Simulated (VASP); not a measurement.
Set up this calculation in VASP 6.6.1, as the native input.

| Item | Value |
| --- | --- |
| Task | single point |
| Functional | LDA |
| Potentials or basis | VASP PAW LDA potentials, release 64 (Ag, Br) |
| Cutoff | 500 eV |
| k mesh | 7 × 7 × 7 |
| Occupations | fermi-dirac, width 0.03 eV |
| Spin | no spin polarisation |
| Dipole correction | no |
| Further INCAR settings | ALGO = Normal; EDIFF = 1e-06; NBANDS = 16 |

The structure of AgBr lies in POSCAR:

```
AgBr
1.0
    0.0000000000      2.9437710000      2.8860500000
    2.9437710000      0.0000000000      2.8860500000
    2.9437710000      2.9437710000      0.0000000000
Ag Br
1 1
Direct
    0.5000000000      0.5000000000      0.5000000000
    0.0000000000      0.0000000000      0.0000000000
```

This cell differs from its parent crystal: equal xx and yy strain of +2 %.

These files were run (other wordings do the same):

INCAR

```
SYSTEM = AgBr
ALGO = Normal
EDIFF = 1E-6
ENCUT = 500
GGA = CA
GGA_COMPAT = .FALSE.
ISIF = 2
ISMEAR = -1
LASPH = .TRUE.
LCHARG = .FALSE.
LREAL = .FALSE.
LWAVE = .FALSE.
NBANDS = 16
NELM = 120
PREC = Accurate
SIGMA = 0.03
```

KPOINTS

```
k-points
0
G
  7 7 7
  0 0 0
```

Potentials or basis: VASP PAW LDA potentials, release 64 (Ag, Br).

Launch:

```console
$ cat potpaw_LDA.64/Ag/POTCAR potpaw_LDA.64/Br/POTCAR > POTCAR
$ mpirun -np 1 vasp_std > vasp.out
```

Results of the run:

```json
{
  "Pressure": "-6.0 GPa",
  "Band gap on the k mesh": "0.44 eV (least direct gap 2.13 eV)"
}
```

Caveat: the cell differs from its parent crystal (equal xx and yy strain of +2 %); the cell stands under tension; an odd mesh through Γ misses points on the zone boundary, where band edges can lie.

It took 56 s on 1 thread of Intel Xeon 8259CL, on a shared host, peak memory 0.17 GiB.
